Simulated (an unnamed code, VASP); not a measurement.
# Two plane-wave programs on AlN

```xyz
8
Lattice="3.1309 0.0000 0.0000 0.0000 5.0135 0.0000 0.0000 0.0000 17.6153" Properties=species:S:1:pos:R:3 pbc="T T T"
Al    1.5655   -0.1013    7.3247
Al    0.0000    2.5364    7.7367
Al    3.1309    0.0297    9.8786
Al    1.5655    2.4054   10.2905
N     1.5655    3.1557    7.0475
N     0.0000    0.6560    7.8873
N     3.1309    3.1628    9.7280
N     1.5655    0.6490   10.5678
```

Alike in both runs: functional PBE; k mesh 8 × 6 × 1; occupations gaussian, width 0.03 eV; no spin polarisation.

The unnamed code relaxed the structure, and its values are those at the end. VASP's run is a single point on that final structure, the one shown.

|  | VASP | unnamed code |
| --- | --- | --- |
| version | VASP 6.6.1 | unnamed code |
| potentials or method | VASP PAW PBE potentials, release 64 (Al, N) | scalar-relativistic, plane waves, PAW |
| plane-wave cutoff (eV) | 520 | 420 |
| valence electrons in the cell | 32 | 32 |

The unnamed code gave:

| Quantity | Value |
| --- | --- |
| gap on the k mesh at the Fermi level (eV) | 2.56 |
| least direct gap on the mesh (eV) | 2.65 |
| rms of the force components (eV/Å) | 0.004 |

Question: What did VASP give for the same quantities?

Answer: gap on the k mesh at the Fermi level (eV): 2.56; least direct gap on the mesh (eV): 2.64; rms of the force components (eV/Å): 0.007.

With one functional, cell and mesh, what is left measures potentials, basis and numerics.

Run times:

- unnamed code: 18 s of wall time on 4 threads of an Intel Xeon Platinum 8488C (Sapphire Rapids), started by `dft run input.yaml --threads 4 --pin off --max-ram 10240MiB --backend cpu --events-out ev --progress --plain --runs-dir out`.

Each run was timed once on a shared host, so it is rough. The unnamed code's time covers its whole relaxation, of 7 steps. The unnamed code was a development build.
